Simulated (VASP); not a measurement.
# F (Im-3m) in VASP: notebook

F is run at these levels: PBE; tasks: single point.

Everything below comes from runs of VASP 6.6.1. Logs are shortened: lines on timing, memory, paths and dates and some standing lists are left out, and cuts for length are marked.

**1. The cell of the first run**

The structure is cubic, space group Im-3m (No. 229). Conventional cell: a = 2.722 Å, b = 2.722 Å, c = 2.722 Å, α = 90.00°, β = 90.00°, γ = 90.00°. F (site symmetry m-3m) has 14 F at 2.36 to 2.72 Å within 3.1 Å.

**2. Single point, PBE**

File INCAR:

```
SYSTEM = F
PREC = Accurate
ENCUT = 520
EDIFF = 1E-6
ISMEAR = -1
SIGMA = 0.05
LREAL = .False.
LASPH = .True.
NELM = 100
ALGO = Normal
ISIF = 2
LWAVE = .False.
LCHARG = .False.
GGA = PE
NBANDS = 10
```

File KPOINTS:

```
Automatic mesh
0
Gamma
  18 18 18
  0 0 0
```

File POSCAR:

```
F
1.0
   -1.3608131478      1.3608131478      1.3608131478
    1.3608131478     -1.3608131478      1.3608131478
    1.3608131478      1.3608131478     -1.3608131478
F
1
Direct
    0.0000000000      0.0000000000      0.0000000000
```

Potentials or basis: VASP PAW PBE potentials, release 64 (F).

Started as:

```
$ cat potpaw_PBE.64/F/POTCAR > POTCAR
$ mpirun -np 1 vasp_std > vasp.out
```

OUTCAR:

```text
SYSTEM = F
   PREC = Accurate
   ENCUT = 520
   EDIFF = 1E-6
   ISMEAR = -1
   LREAL = .False.
   LASPH = .True.
   NELM = 100
   ISIF = 2
   GGA = PE

 ion  position               nearest neighbor table
   1  0.000  0.000  0.000-

  LATTYP: Found a body centered cubic cell.
 ALAT       =     2.7216262956

  Lattice vectors:

 A1 = (  -1.3608131478,   1.3608131478,   1.3608131478)
 A2 = (   1.3608131478,  -1.3608131478,   1.3608131478)
 A3 = (   1.3608131478,   1.3608131478,  -1.3608131478)

Analysis of symmetry for initial positions (statically):
=====================================================================
 Subroutine PRICEL returns:
 Original cell was already a primitive cell.

 Routine SETGRP: Setting up the symmetry group for a
 body centered cubic supercell.

 Subroutine GETGRP returns: Found 48 space group operations
 (whereof 48 operations were pure point group operations)
 out of a pool of 48 trial point group operations.

The static configuration has the point symmetry O_h .

Analysis of symmetry for dynamics (positions and initial velocities):
=====================================================================
 Subroutine PRICEL returns:
 Original cell was already a primitive cell.

 Routine SETGRP: Setting up the symmetry group for a
 body centered cubic supercell.

 Subroutine GETGRP returns: Found 48 space group operations
 (whereof 48 operations were pure point group operations)
 out of a pool of 48 trial point group operations.

The dynamic configuration has the point symmetry O_h .

 Subroutine INISYM returns: Found 48 space group operations
 (whereof 48 operations are pure point group operations),
 and found     1 'primitive' translations

----------------------------------------------------------------------------------------

                                     Primitive cell

  volume of cell :      10.0799

  direct lattice vectors                    reciprocal lattice vectors
    -1.360813148  1.360813148  1.360813148     0.000000000  0.367427373  0.367427373
     1.360813148 -1.360813148  1.360813148     0.367427373  0.000000000  0.367427373
     1.360813148  1.360813148 -1.360813148     0.367427373  0.367427373  0.000000000

  length of vectors
     2.356997512  2.356997512  2.356997512     0.519620774  0.519620774  0.519620774

  position of ions in fractional coordinates (direct lattice)
     0.000000000  0.000000000  0.000000000

  ion indices of the primitive-cell ions
   primitive index   ion index
                 1           1

----------------------------------------------------------------------------------------

 KPOINTS: Automatic mesh

Automatic generation of k-mesh.
 Grid dimensions read from file:
 generate k-points for:   18   18   18

 Generating k-lattice:

  Cartesian coordinates                     Fractional coordinates (reciprocal lattice)
     0.000000000  0.020412632  0.020412632     0.055555556  0.000000000  0.000000000
     0.020412632  0.000000000  0.020412632     0.000000000  0.055555556  0.000000000
     0.020412632  0.020412632  0.000000000     0.000000000  0.000000000  0.055555556

  Length of vectors
     0.028867821  0.028867821  0.028867821

  Shift w.r.t. Gamma in fractional coordinates (k-lattice)
     0.000000000  0.000000000  0.000000000

 Subroutine IBZKPT returns following result:
 ===========================================

 Found    195 irreducible k-points:

 Following reciprocal coordinates:
            Coordinates               Weight
  0.000000  0.000000  0.000000      1.000000
  0.055556  0.000000  0.000000     12.000000
  0.111111  0.000000  0.000000     12.000000
  0.166667  0.000000  0.000000     12.000000
  0.222222  0.000000  0.000000     12.000000
  0.277778  0.000000  0.000000     12.000000
[... 16 lines left out ...]
  0.333333  0.111111  0.000000     48.000000
  0.388889  0.111111  0.000000     48.000000
 [... further k-points ...]
   k-points           NKPTS =    195   k-points in BZ     NKDIM =    195   number of bands    NBANDS=     10
   number of dos      NEDOS =    301   number of ions     NIONS =      1
   total plane-waves  NPLWV =   5832
   dimension x,y,z NGX =    18 NGY =   18 NGZ =   18
   dimension x,y,z NGXF=    36 NGYF=   36 NGZF=   36
   ions per type =               1
   NGX,Y,Z   is equivalent  to a cutoff of  12.70, 12.70, 12.70 a.u.
   NGXF,Y,Z  is equivalent  to a cutoff of  25.39, 25.39, 25.39 a.u.
 SYSTEM =  F
   PREC   = accura    normal or accurate (medium, high low for compatibility)
   ISTART =      0    job   : 0-new  1-cont  2-samecut
   ICHARG =      2    charge: 1-file 2-atom 10-const
   ISPIN  =      1    spin polarized calculation?
   LNONCOLLINEAR =      F non collinear calculations
   LSORBIT =      F    spin-orbit coupling
   LASPH  =      T    aspherical Exc in radial PAW
   ENCUT  =  520.0 eV  38.22 Ry    6.18 a.u.   4.38  4.38  4.38*2*pi/ulx,y,z
   NELM   =    100;   NELMIN=  2; NELMDL= -5     # of ELM steps
   EDIFF  = 0.1E-05   stopping-criterion for ELM
   LREAL  =      F    real-space projection
   EDIFFG = 0.1E-04   stopping-criterion for IOM
   NSW    =      0    number of steps for IOM
   IBRION =     -1    ionic relax: 0-MD 1-quasi-New 2-CG
   NFREE  =      0    steps in history (QN), initial steepest desc. (CG)
   ISIF   =      2    stress and relaxation
   ISYM   =      2    0-nonsym 1-usesym 2-fastsym
   POTIM  = 0.5000    time-step for ionic-motion
   TEBEG  =    0.0;   TEEND  =   0.0 temperature during run
   PSTRESS=    0.0 pullay stress
   NELECT =       7.0000    total number of electrons
   NUPDOWN=      -1.0000    fix difference up-down
   EMIN   =  10.00;   EMAX   =-10.00  energy-range for DOS
   EFERMI =   0.00;   METHOD = LEGACY
   ISMEAR =    -1;   SIGMA  =   0.05  broadening in eV -4-tet -1-fermi 0-gaus
   EFERMI_NEDOS =   21; number of points for ismear=-14 and -15
   IALGO  =     38    algorithm
   IMIX   =      4    mixing-type and parameters
     AMIX     =   0.40;   BMIX     =  1.00
     AMIX_MAG =   1.60;   BMIX_MAG =  1.00
  volume/ion in A,a.u.               =      10.08        68.02
  Fermi-wavevector in a.u.,A,eV,Ry     =   1.449736  2.739604 28.595846  2.101735
  Thomas-Fermi vector in A             =   2.567429
   LORBIT       =      0    0 simple, 1 ext, 2 COOP (PROOUT), +10 PAW based schemes
   GGA     = PE    functional components
   LHFCALC =     F    Hartree Fock is set to
   AEXX    =    0.0000 exact exchange contribution
   IVDW    =     0    specifies the selected vdW correction
   LEPSILON=     F    determine dielectric tensor
   LRPA    =     F    only Hartree local field effects (RPA)
 non-spin polarized calculation
  energy-cutoff  :      520.00
  volume of cell :       10.08
 maximum number of plane-waves:       281
 NGX is ok and might be reduce to    18
   NGX =  9   NGY =  9   NGZ =  9

 number of electron       7.0000009 magnetization

 Free energy of the ion-electron system (eV)
  ---------------------------------------------------
  ext. energy  EPLUGINS =         0.00000000
  ---------------------------------------------------
  free energy    TOTEN  =        -0.82337821 eV

  energy without entropy =       -0.79881012  energy(sigma->0) =       -0.81109417

 E-fermi :  -3.3854     XC(G=0): -10.3233

 val. band max:       -3.3857486676   @ k =  -0.4444   0.4444   0.1111
 cond. band min:      -3.3850235998   @ k =  -0.1667   0.2222   0.0556
 fundamental gap:      0.0007250679
 Fermi energy:        -3.3854346183

 k-point     1 :       0.0000    0.0000    0.0000
  band No.  band energies     occupation
      1     -25.1529      2.00000
      2      -2.9441      0.00029
      3      -2.9441      0.00029
      4      -2.9441      0.00029
      5      10.3389      0.00000
      6      33.0096      0.00000
      7      33.0096      0.00000
      8      33.0096      0.00000
      9      36.0988      0.00000
     10      36.0988      0.00000

 k-point     2 :       0.0556    0.0000    0.0000
  band No.  band energies     occupation
      1     -25.1101      2.00000
      2      -3.0979      0.00634
      3      -2.9770      0.00057
      4      -2.9480      0.00032
      5      10.5230      0.00000
      6      32.0754      0.00000
      7      32.2961      0.00000
      8      33.1787      0.00000
      9      34.9901      0.00000
     10      35.4201      0.00000

 k-point     3 :       0.1111    0.0000    0.0000
  band No.  band energies     occupation
      1     -24.9817      2.00000
      2      -3.5259      1.88626
      3      -3.0710      0.00371
      4      -2.9593      0.00040
      5      11.0428      0.00000
      6      29.6894      0.00000
      7      30.9094      0.00000
      8      33.6748      0.00000
      9      34.4501      0.00000
     10      34.9092      0.00000

 k-point     4 :       0.1667    0.0000    0.0000
  band No.  band energies     occupation
      1     -24.7782      2.00000
      2      -4.1483      2.00000
      3      -3.2124      0.06086
      4      -2.9767      0.00056
      5      11.8156      0.00000
      6      27.1988      0.00000
      7      29.4938      0.00000
      8      33.6726      0.00000
      9      34.4601      0.00000
     10      35.3773      0.00000

 k-point     5 :       0.2222    0.0000    0.0000
  band No.  band energies     occupation
      1     -24.5185      2.00000
      2      -4.8716      2.00000
      3      -3.3822      0.96768
      4      -2.9984      0.00087
      5      12.7414      0.00000
      6      24.9670      0.00000
      7      28.2282      0.00000
      8      33.1396      0.00000
      9      35.4705      0.00000
     10      36.0535      0.00000

 k-point     6 :       0.2778    0.0000    0.0000
  band No.  band energies     occupation
      1     -24.2288      2.00000
      2      -5.6081      2.00000
      3      -3.5588      1.93951
      4      -3.0222      0.00140
      5      13.7269      0.00000
      6      23.0649      0.00000
      7      27.1671      0.00000
      8      32.8389      0.00000
      9      36.6086      0.00000
     10      36.7808      0.00000
[... 183 lines left out ...]
 k-point    21 :       0.2222    0.1111    0.0000
  band No.  band energies     occupation
      1     -24.1384      2.00000
      2      -5.6785      2.00000
      3      -3.6684      1.99305
      4      -3.1607      0.02211
      5      14.0944      0.00000
      6      22.9592      0.00000
      7      25.9026      0.00000
      8      33.4569      0.00000
      9      36.5455      0.00000
     10      38.2771      0.00000

 k-point    22 :       0.2778    0.1111   -0.0000
  band No.  band energies     occupation
      1     -23.8658      2.00000
      2      -6.2525      2.00000
      3      -3.8822      1.99990
      4      -3.1926      0.04140
      5      15.0586      0.00000
      6      21.4908      0.00000
      7      25.2048      0.00000
      8      33.4325      0.00000
      9      37.3487      0.00000
     10      39.0494      0.00000

 k-point    23 :       0.3333    0.1111    0.0000
  band No.  band energies     occupation
      1     -23.6331      2.00000
      2      -6.7153      2.00000
      3      -4.0557      2.00000
      4      -3.2179      0.06780
      5      15.9485      0.00000
      6      20.3173      0.00000
      7      24.7076      0.00000
      8      33.4409      0.00000
      9      37.8825      0.00000
     10      39.8278      0.00000

 k-point    24 :       0.3889    0.1111    0.0000
  band No.  band energies     occupation
      1     -23.4759      2.00000
      2      -7.0166      2.00000
      3      -4.1681      2.00000
      4      -3.2345      0.09310
      5      16.6699      0.00000
      6      19.4651      0.00000
      7      24.4073      0.00000
      8      33.4587      0.00000
      9      38.1356      0.00000
     10      40.4628      0.00000

 [... further k-points ...]

------------------------ aborting loop because EDIFF is reached ----------------------------------------

  FORCE on cell =-STRESS in cart. coord.  units (eV):
  Direction    XX          YY          ZZ          XY          YZ          ZX
  --------------------------------------------------------------------------------------
  -------------------------------------------------------------------------------------
  Total       -0.0436465     -0.0436465     -0.0436465      0.0000000      0.0000000     -0.0000000
  in kB       -6.9375204     -6.9375204     -6.9375204      0.0000000      0.0000000     -0.0000000
  external PRESSURE =      -6.9375204 kB  Pullay stress =       0.0000000 kB

 VOLUME and BASIS-vectors are now :
 -----------------------------------------------------------------------------
  energy-cutoff  :      520.00
  volume of cell :       10.08
      direct lattice vectors                 reciprocal lattice vectors
    -1.360813148  1.360813148  1.360813148     0.000000000  0.367427373  0.367427373
     1.360813148 -1.360813148  1.360813148     0.367427373  0.000000000  0.367427373
     1.360813148  1.360813148 -1.360813148     0.367427373  0.367427373  0.000000000

 POSITION                                       TOTAL-FORCE (eV/Angst)
 -----------------------------------------------------------------------------------
      0.00000      0.00000      0.00000         0.000000      0.000000     -0.000000
 -----------------------------------------------------------------------------------
    total drift:                                0.000000     -0.000000      0.000000

  FREE ENERGIE OF THE ION-ELECTRON SYSTEM (eV)
  ---------------------------------------------------
  free  energy   TOTEN  =        -0.8233782145 eV

  energy  without entropy=       -0.7988101172  energy(sigma->0) =       -0.81109417
```

Wall time 16 s (1 thread of Intel Xeon 8259CL, shared host); peak memory 0.12 GiB.

Results:

```
Free energy            : -0.8234 eV
Pressure               : -0.7 GPa
Band gap on the k mesh : zero (an odd number of electrons rules out a gap without spin polarisation)
```

Caveat: an odd number of electrons without spin polarisation forces a metal; a magnetic or distorted state may lie lower.

**3. Single point, PBE**

File INCAR:

```
SYSTEM = F
PREC = Accurate ; ENCUT = 520
EDIFF = 1E-6 ; ISMEAR = 0
SIGMA = 0.2 ; LREAL = .False.
LASPH = .True. ; NELM = 60
ALGO = Normal ; ISIF = 2
LWAVE = .False. ; LCHARG = .False.
GGA = PE ; NBANDS = 10
```

KPOINTS is that of step 2.

POSCAR is that of step 2.

Potentials or basis: VASP PAW PBE potentials, release 64 (F).

Started as:

```
$ cat potpaw_PBE.64/F/POTCAR > POTCAR
$ mpirun -np 1 vasp_std > vasp.out
```

Wall time 19 s (1 thread of Intel Xeon 8259CL, shared host); peak memory 0.12 GiB.

It converged, with:

* Free energy: -0.8407 eV
* Pressure: -0.3 GPa
* Band gap on the k mesh: zero (an odd number of electrons rules out a gap without spin polarisation)

Levels at points of the mesh, in eV from the Fermi level:
| k point | band 1 | band 2 | band 3 | band 4 | band 5 | band 6 | band 7 | band 8 |
| --- | --- | --- | --- | --- | --- | --- | --- | --- |
| (0.00, 0.00, 0.00) | -21.77 | 0.44 | 0.44 | 0.44 | 13.72 | 36.40 | 36.40 | 36.40 |
| (0.50, 0.00, 0.00) | -20.08 | -3.90 | -0.57 | 0.31 | 19.88 | 22.53 | 28.63 | 36.25 |
| (0.50, 0.50, 0.50) | -19.16 | -1.99 | -1.99 | -1.99 | 20.38 | 20.38 | 31.88 | 31.88 |

Caveat: an odd number of electrons without spin polarisation forces a metal; a magnetic or distorted state may lie lower.

**4. Single point, PBE**

File INCAR:

```
SYSTEM = F
ALGO = Normal ; EDIFF = 1E-6
ENCUT = 520 ; GGA = PE
ISIF = 2 ; ISMEAR = 1
LASPH = .TRUE. ; LCHARG = .FALSE.
LREAL = .FALSE. ; LWAVE = .FALSE.
NBANDS = 10 ; NELM = 100
PREC = Accurate ; SIGMA = 0.15
```

File KPOINTS:

```
k-points
0
G
  18 18 18
  0 0 0
```

POSCAR is that of step 3.

Started as:

```
$ cat potpaw_PBE.64/F/POTCAR > POTCAR
$ mpirun -np 1 vasp_std > vasp.out
```

Wall time 19 s (1 thread of Intel Xeon 8259CL, shared host); peak memory 0.12 GiB.

The run converged. Its results:

```yaml
Free_energy: -0.8114 eV
Pressure: -0.9 GPa
Band_gap_on_the_k_mesh: zero (an odd number of electrons rules out a gap without spin polarisation)
```

Levels at points of the mesh, in eV from the Fermi level:
| k point | band 1 | band 2 | band 3 | band 4 | band 5 | band 6 | band 7 | band 8 | band 9 |
| --- | --- | --- | --- | --- | --- | --- | --- | --- | --- |
| (0.00, 0.00, 0.00) | -21.77 | 0.44 | 0.44 | 0.44 | 13.73 | 36.40 | 36.40 | 36.40 | 39.49 |
| (0.50, 0.00, 0.00) | -20.08 | -3.91 | -0.58 | 0.30 | 19.88 | 22.53 | 28.63 | 36.26 | 41.31 |
| (0.50, 0.50, 0.50) | -19.17 | -1.99 | -1.99 | -1.99 | 20.38 | 20.38 | 31.88 | 31.88 | 31.88 |

Caveat: an odd number of electrons without spin polarisation forces a metal; a magnetic or distorted state may lie lower.

**5. Single point, PBE**

File INCAR:

```
PREC = Accurate ; ENCUT = 520
EDIFF = 1E-6 ; ISMEAR = -1
SIGMA = 0.01 ; LREAL = F
LASPH = T ; NELM = 60
ALGO = Normal ; ISIF = 2
LWAVE = F ; LCHARG = F
GGA = PE ; NBANDS = 10
```

File KPOINTS:

```
regular mesh
0
Gamma
  18 18 18
```

POSCAR is that of step 4.

Started as:

```
$ cat potpaw_PBE.64/F/POTCAR > POTCAR
$ mpirun -np 1 vasp_std > vasp.out
```

It took 21 s on 1 thread of Intel Xeon 8259CL, shared host; peak memory 0.12 GiB.

The run converged. Its results:

* Free energy: -0.8106 eV
* Pressure: -0.9 GPa
* Band gap on the k mesh: zero (an odd number of electrons rules out a gap without spin polarisation)

Levels at points of the mesh, in eV from the Fermi level:
| k point | band 1 | band 2 | band 3 | band 4 | band 5 | band 6 | band 7 | band 8 |
| --- | --- | --- | --- | --- | --- | --- | --- | --- |
| (0.00, 0.00, 0.00) | -21.77 | 0.44 | 0.44 | 0.44 | 13.72 | 36.39 | 36.39 | 36.39 |
| (0.50, 0.00, 0.00) | -20.09 | -3.91 | -0.58 | 0.30 | 19.88 | 22.52 | 28.63 | 36.25 |
| (0.50, 0.50, 0.50) | -19.17 | -2.00 | -2.00 | -2.00 | 20.38 | 20.38 | 31.87 | 31.87 |

Caveat: an odd number of electrons without spin polarisation forces a metal; a magnetic or distorted state may lie lower.

(Part 1 of 2 ends here.)
